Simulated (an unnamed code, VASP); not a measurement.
**K3SF in VASP and in the unnamed code**

The input INCAR:

```
SYSTEM = K3SF
PREC = Accurate ; ENCUT = 520
EDIFF = 1E-6 ; ISMEAR = 0
SIGMA = 0.01 ; LREAL = .False.
LASPH = .True. ; NELM = 80
ALGO = Normal ; ISIF = 2
LWAVE = .False. ; LCHARG = .False.
GGA = PE ; NBANDS = 28
```

The input KPOINTS:

```
regular mesh
0
Gamma
  4 4 4
  0 0 0
```

File POSCAR:

```
K3SF
1.0
    5.8898124722      0.0000000000      0.0000000000
    0.0000000000      5.8898124722      0.0000000000
    0.0000000000      0.0000000000      5.8898124722
F S K
1 1 3
Direct
    0.0000000000      0.0000000000      0.0000000000
    0.5000000000      0.5000000000      0.5000000000
    0.5000000000      0.5000000000      0.0000000000
    0.5000000000      0.0000000000      0.5000000000
    0.0000000000      0.5000000000      0.5000000000
```

Input for the unnamed code:

```yaml
crystal:
  lattice:
    - [5.8898124722, 0.0, 0.0]
    - [0.0, 5.8898124722, 0.0]
    - [0.0, 0.0, 5.8898124722]
  atoms:
    - { symbol: F, position: [0.0, 0.0, 0.0] }
    - { symbol: S, position: [0.5, 0.5, 0.5] }
    - { symbol: K, position: [0.5, 0.5, 0.0] }
    - { symbol: K, position: [0.5, 0.0, 0.5] }
    - { symbol: K, position: [0.0, 0.5, 0.5] }
kpoints:
  mp_grid: { grid: [4, 4, 4] }
hamiltonian:
  xc: pbe
scf:
  occupations: { method: fixed }
  n_extra_bands: 5
output:
  forces: true
  stress: true
  eigenvalues: true
```

Alike in both runs: task single point; functional PBE; k mesh 4 × 4 × 4; no spin polarisation.

|  | VASP | unnamed code |
| --- | --- | --- |
| version | VASP 6.6.1 | unnamed code |
| potentials or method | VASP PAW PBE potentials, release 64 (F, S, K_sv) | plane waves, PAW |
| plane-wave cutoff (eV) | 520 | 420 |
| occupations | gaussian, width 0.01 eV | fixed |
| valence electrons in the cell | 40 | 40 |

|  | VASP | unnamed code | unnamed code less VASP |
| --- | --- | --- | --- |
| gap on the k mesh at the Fermi level (eV) | 1.89 | 1.89 | +0.004 |
| pressure (GPa) | 0.4 | 0.4 | 0.00 |

Run times:

- unnamed code: 1.7 s of wall time on 2 threads of an Arm Neoverse V1, started by `dft run input.yaml --threads 2 --pin off --max-ram 3686MiB --backend cpu --events-out ev --progress --plain --runs-dir out`.

Each time is that of a single run on a shared host, so it is rough. A time includes anything else that the run computed. The unnamed code was a development build.
